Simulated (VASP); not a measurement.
# HgTe (F-43m) in VASP: notebook

The runs below take HgTe through vibrations by perturbation theory, with LDA.

All numbers are computed with VASP 6.6.1; they aren't measurements. Logs are shortened: lines on timing, memory, paths and dates and some standing lists are left out, and cuts for length are marked.

### Step 1. The cell of the first run

The structure is cubic, space group F-43m (No. 216). The conventional cell has a = 5.829 Å, b = 5.829 Å, c = 5.829 Å, α = 90.00°, β = 90.00°, γ = 90.00°. Hg (site symmetry -43m) has 4 Te at 2.52 Å within 3.3 Å. Te (site symmetry -43m) has 4 Hg at 2.52 Å within 3.3 Å.

### Step 2. Vibrations by perturbation theory, LDA

Input file INCAR:

```
SYSTEM = HgTe
PREC = Accurate ; ENCUT = 520
EDIFF = 1E-8 ; ISMEAR = -1
SIGMA = 0.15 ; LREAL = .FALSE.
LASPH = .TRUE. ; NELM = 60
ALGO = Normal ; ISIF = 2
LWAVE = .FALSE. ; LCHARG = .FALSE.
NBANDS = 16 ; IBRION = 8
NSW = 1
```

Input file KPOINTS:

```
Automatic mesh
0
G
  12 12 12
  0 0 0
```

Input file POSCAR:

```
HgTe
1.0
    0.0000000000      2.9143506500      2.9143506500
    2.9143506500      0.0000000000      2.9143506500
    2.9143506500      2.9143506500      0.0000000000
Hg Te
1 1
Direct
    0.0000000000      0.0000000000      0.0000000000
    0.7500000000      0.7500000000      0.7500000000
```

Potentials or basis: VASP PAW LDA potentials, release 64 (Hg, Te).

On the command line:

```
$ cat potpaw_LDA.64/Hg/POTCAR potpaw_LDA.64/Te/POTCAR > POTCAR
$ mpirun -np 1 vasp_std > vasp.out
```

OUTCAR:

```text
SYSTEM = HgTe
   PREC = Accurate
   ENCUT = 520
   EDIFF = 1E-8
   ISMEAR = -1
   LREAL = .FALSE.
   LASPH = .TRUE.
   NELM = 60
   ISIF = 2
   IBRION = 8
   NSW = 1

 ion  position               nearest neighbor table
   1  0.000  0.000  0.000-   2 2.52   2 2.52   2 2.52   2 2.52
   2  0.750  0.750  0.750-   1 2.52   1 2.52   1 2.52   1 2.52

  LATTYP: Found a face centered cubic cell.
 ALAT       =     5.8287013000

  Lattice vectors:

 A1 = (   0.0000000000,   2.9143506500,   2.9143506500)
 A2 = (   2.9143506500,   0.0000000000,   2.9143506500)
 A3 = (   2.9143506500,   2.9143506500,   0.0000000000)

Analysis of symmetry for initial positions (statically):
=====================================================================
 Subroutine PRICEL returns:
 Original cell was already a primitive cell.

 Routine SETGRP: Setting up the symmetry group for a
 face centered cubic supercell.

 Subroutine GETGRP returns: Found 24 space group operations
 (whereof 24 operations were pure point group operations)
 out of a pool of 48 trial point group operations.

The static configuration has the point symmetry T_d .

Analysis of symmetry for dynamics (positions and initial velocities):
=====================================================================
 Subroutine PRICEL returns:
 Original cell was already a primitive cell.

 Routine SETGRP: Setting up the symmetry group for a
 face centered cubic supercell.

 Subroutine GETGRP returns: Found 24 space group operations
 (whereof 24 operations were pure point group operations)
 out of a pool of 48 trial point group operations.

The dynamic configuration has the point symmetry T_d .

 Subroutine INISYM returns: Found 24 space group operations
 (whereof 24 operations are pure point group operations),
 and found     1 'primitive' translations

----------------------------------------------------------------------------------------

[... 615 lines left out ...]

 VOLUME and BASIS-vectors are now :
 -----------------------------------------------------------------------------
  energy-cutoff  :      520.00
  volume of cell :       49.51
      direct lattice vectors                 reciprocal lattice vectors
     0.000000000  2.914350650  2.914350650    -0.171564805  0.171564805  0.171564805
     2.914350650  0.000000000  2.914350650     0.171564805 -0.171564805  0.171564805
     2.914350650  2.914350650  0.000000000     0.171564805  0.171564805 -0.171564805

 POSITION                                       TOTAL-FORCE (eV/Angst)
 -----------------------------------------------------------------------------------
      0.00000      0.00000      0.00000        -0.000000     -0.000000     -0.000000
      4.37153      4.37153      4.37153         0.000000      0.000000      0.000000
 -----------------------------------------------------------------------------------
    total drift:                                0.000000      0.000000      0.000000

  FREE ENERGIE OF THE ION-ELECTRON SYSTEM (eV)
  ---------------------------------------------------
  free  energy   TOTEN  =        -3.7892638785 eV

  energy  without entropy=       -3.7858050411  energy(sigma->0) =       -3.78753446

[... ionic steps 2 to 3 ...]

--------------------------------------- Ionic step        4  -------------------------------------------

------------------------ aborting loop because EDIFF is reached ----------------------------------------

[... ionic steps 5 to 6 ...]

--------------------------------------- Ionic step        7  -------------------------------------------

 Free energy of the ion-electron system (eV)
  ---------------------------------------------------
  ---------------------------------------------------
  free energy    TOTEN  =        -0.04735715 eV

  energy without entropy =       -0.04735715

------------------------ aborting loop because EDIFF is reached ----------------------------------------

 INTERNAL STRAIN TENSOR  FOR ION    2  DIRECTION 1   (eV/Angst):
 -----------------------------------------------------------------------------
    -0.00422  0.00000  0.00000
     0.00000  0.00750 23.48102
     0.00000 23.48102  0.00750

 INTERNAL STRAIN TENSOR FOR ION    2 for displacements in x,y,z  (eV/Angst):
          X           Y           Z          XY          YZ          ZX
  --------------------------------------------------------------------------------
  x    -0.00000     0.00000     0.00000     0.00000    23.48102     0.00000
  y     0.00000     0.00000     0.00000     0.00000     0.00000    23.48102
  z     0.00000     0.00000    -0.00000    23.48102     0.00000     0.00000

 SECOND DERIVATIVES (NOT SYMMETRIZED)
 ------------------------------------
               1X          1Y          1Z          2X          2Y          2Z
  1X   -12.540041    0.000000    0.000000   12.540041    0.000000    0.000000
  1Y     0.000000  -12.540041    0.000000    0.000000   12.540041    0.000000
  1Z     0.000000    0.000000  -12.540041    0.000000    0.000000   12.540041
  2X    12.531923    0.000000    0.000000  -12.531923    0.000000    0.000000
  2Y     0.000000   12.531923    0.000000    0.000000  -12.531923    0.000000
  2Z     0.000000    0.000000   12.531923    0.000000    0.000000  -12.531923

 Eigenvectors and eigenvalues of the dynamical matrix
 ----------------------------------------------------

   1 f  =    6.267538 THz    39.380102 2PiTHz  209.062561 cm-1    25.920442 meV
             X         Y         Z           dx          dy          dz
      0.000000  0.000000  0.000000     0.059575   -0.061548   -0.617751
      4.371526  4.371526  4.371526    -0.074672    0.077144    0.774287
[... 21 lines left out ...]
   6 f/i=    0.000989 THz     0.006216 2PiTHz    0.033000 cm-1     0.004092 meV
             X         Y         Z           dx          dy          dz
      0.000000  0.000000  0.000000    -0.769537    0.137088   -0.008155
      4.371526  4.371526  4.371526    -0.613961    0.109373   -0.006506

--------------------------------------------------------------------------------------------------------

 ELASTIC MODULI CONTR FROM IONIC RELAXATION (kBar)
 Direction    XX          YY          ZZ          XY          YZ          ZX
 --------------------------------------------------------------------------------
 XX          -0.0000     -0.0000     -0.0000     -0.0000     -0.0000      0.0000
 YY          -0.0000     -0.0000     -0.0000     -0.0000     -0.0000      0.0000
 ZZ          -0.0000     -0.0000     -0.0000     -0.0000     -0.0000      0.0000
 XY          -0.0000     -0.0000     -0.0000  -1451.0390      0.0000     -0.0000
 YZ          -0.0000     -0.0000     -0.0000      0.0000  -1451.0390      0.0000
 ZX           0.0000      0.0000      0.0000      0.0000      0.0000  -1451.0390
 --------------------------------------------------------------------------------
```

OSZICAR:

```text
N       E                     dE             d eps       ncg     rms          rms(c)
DAV:   1     0.113337813024E+03    0.11334E+03   -0.85073E+03  2328   0.102E+03
DAV:   2    -0.730206241162E+00   -0.11407E+03   -0.10735E+03  2680   0.247E+02
[... 39 lines left out ...]
RMM:   5    -0.473611648778E-01   -0.15177E-05   -0.14890E-06 15194   0.588E-03    0.241E-03
RMM:   6    -0.473594433989E-01    0.17215E-05   -0.95445E-08 15296   0.135E-03    0.118E-03
RMM:   7    -0.473572274284E-01    0.22160E-05    0.37077E-08 15335   0.449E-04    0.361E-04
RMM:   8    -0.473572071963E-01    0.20232E-07    0.46794E-09 15598   0.118E-04    0.941E-05
RMM:   9    -0.473571413830E-01    0.65813E-07   -0.25646E-08 15644   0.315E-05    0.626E-06
RMM:  10    -0.473571499348E-01   -0.85518E-08   -0.22694E-08 15583   0.823E-06    0.357E-06
 Linear response finished
```

stdout:

```text
POSCAR found type information on POSCAR HgTe
 POSCAR found :  2 types and       2 ions
 scaLAPACK will be used
 LDA part: xc-table for (Slater(with rela. corr.)+CA(PZ))
 , standard interpolation
 POSCAR, INCAR and KPOINTS ok, starting setup
 FFT: planning ... GRIDC
 FFT: planning ... GRID_SOFT
 FFT: planning ... GRID
 WAVECAR not read
 entering main loop
 Linear response reoptimize wavefunctions to high precision
 Linear response DOF=           2
 Linear response progress:
 first order change of Fermi-energy  -0.49003E-04
 force on displaced ion       1 direction 1 : -12.540  -0.000  -0.000
 Linear response progress:
 first order change of Fermi-energy   0.18246E-03
 force on displaced ion       2 direction 1 : -12.532   0.000   0.000
 Linear response finished
```

Run time: 5.5 min. Hardware: 1 thread of Intel Xeon Platinum 8488C (Sapphire Rapids), shared host; peak memory 0.56 GiB.

Results:

| Property | Result |
| --- | --- |
| Highest phonon frequency at Γ, LO-TO splitting left out | 209 cm⁻¹ |

Phonon frequencies in cm⁻¹ (negative: imaginary):
| q point | frequencies |
| --- | --- |
| (0.000, 0.000, 0.000) | 0 0 0 209 209 209 |

Caveat: the cell stands under pressure or tension, which shifts response properties; spin-orbit coupling is left out, which moves the levels of the heavy elements.

### Step 3. Vibrations by perturbation theory, LDA

This run uses another cell than the first one, of 23.52 Å³/atom.

Input file INCAR:

```
PREC = Accurate
ENCUT = 520
EDIFF = 1E-8
ISMEAR = -1
SIGMA = 0.15
LREAL = F
LASPH = T
NELM = 100
ALGO = Normal
ISIF = 2
LWAVE = F
LCHARG = T
GGA = CA
IBRION = 8
NSW = 1
```

Input file KPOINTS:

```
regular mesh
0
Gamma
  12 12 12
```

Input file POSCAR:

```
HgTe
1.0
    0.0000000000      2.8652408016      2.8652408016
    2.8652408016      0.0000000000      2.8652408016
    2.8652408016      2.8652408016      0.0000000000
Hg Te
1 1
Direct
    0.0000000000      0.0000000000      0.0000000000
    0.7500000000      0.7500000000      0.7500000000
```

Potentials or basis: VASP PAW LDA potentials, release 64 (Hg, Te).

On the command line:

```
$ cat potpaw_LDA.64/Hg/POTCAR potpaw_LDA.64/Te/POTCAR > POTCAR
$ mpirun -np 1 vasp_std > vasp.out
```

OUTCAR:

```text
PREC = Accurate
   ENCUT = 520
   EDIFF = 1E-8
   ISMEAR = -1
   LREAL = F
   LASPH = T
   NELM = 100
   ISIF = 2
   GGA = CA
   IBRION = 8
   NSW = 1

 ion  position               nearest neighbor table
   1  0.000  0.000  0.000-   2 2.48   2 2.48   2 2.48   2 2.48
   2  0.750  0.750  0.750-   1 2.48   1 2.48   1 2.48   1 2.48

  LATTYP: Found a face centered cubic cell.
 ALAT       =     5.7304816032

  Lattice vectors:

[... 638 lines left out ...]
               1X          1Y          1Z          2X          2Y          2Z
  1X   -14.840168    0.000000    0.000000   14.840168    0.000000    0.000000
  1Y     0.000000  -14.840168    0.000000    0.000000   14.840168    0.000000
  1Z     0.000000    0.000000  -14.840168    0.000000    0.000000   14.840168
  2X    14.834263    0.000000    0.000000  -14.834263    0.000000    0.000000
  2Y     0.000000   14.834263    0.000000    0.000000  -14.834263    0.000000
  2Z     0.000000    0.000000   14.834263    0.000000    0.000000  -14.834263

 Eigenvectors and eigenvalues of the dynamical matrix
 ----------------------------------------------------

   1 f  =    6.818675 THz    42.843001 2PiTHz  227.446526 cm-1    28.199762 meV
             X         Y         Z           dx          dy          dz
      0.000000  0.000000  0.000000     0.623613   -0.000000   -0.000000
      4.297861  4.297861  4.297861    -0.781733    0.000000   -0.000000
[... 21 lines left out ...]
   6 f/i=    0.000661 THz     0.004156 2PiTHz    0.022064 cm-1     0.002736 meV
             X         Y         Z           dx          dy          dz
      0.000000  0.000000  0.000000     0.014490   -0.202250    0.754978
      4.297861  4.297861  4.297861     0.011559   -0.161341    0.602270

--------------------------------------------------------------------------------------------------------

 ELASTIC MODULI CONTR FROM IONIC RELAXATION (kBar)
 Direction    XX          YY          ZZ          XY          YZ          ZX
 --------------------------------------------------------------------------------
 XX          -0.0000      0.0000      0.0000     -0.0000      0.0000      0.0000
 YY           0.0000     -0.0000      0.0000     -0.0000     -0.0000     -0.0000
 ZZ           0.0000      0.0000     -0.0000     -0.0000     -0.0000      0.0000
 XY          -0.0000     -0.0000     -0.0000  -1860.5832      0.0000      0.0000
 YZ           0.0000     -0.0000     -0.0000      0.0000  -1860.5832      0.0000
 ZX           0.0000     -0.0000      0.0000      0.0000      0.0000  -1860.5832
 --------------------------------------------------------------------------------
```

Wall time 5 min (1 thread of Intel Xeon 8481C, shared host); peak memory 0.49 GiB.

What came out:

```yaml
Highest_phonon_frequency_at_Γ_LO-TO_splitting_left_out: 227 cm⁻¹
```

Phonon frequencies in cm⁻¹ (negative: imaginary):
```
              q point        frequencies
(0.000, 0.000, 0.000)  0 0 0 227 227 227
```

Caveat: the cell stands under pressure or tension, which shifts response properties; spin-orbit coupling is left out, which moves the levels of the heavy elements.
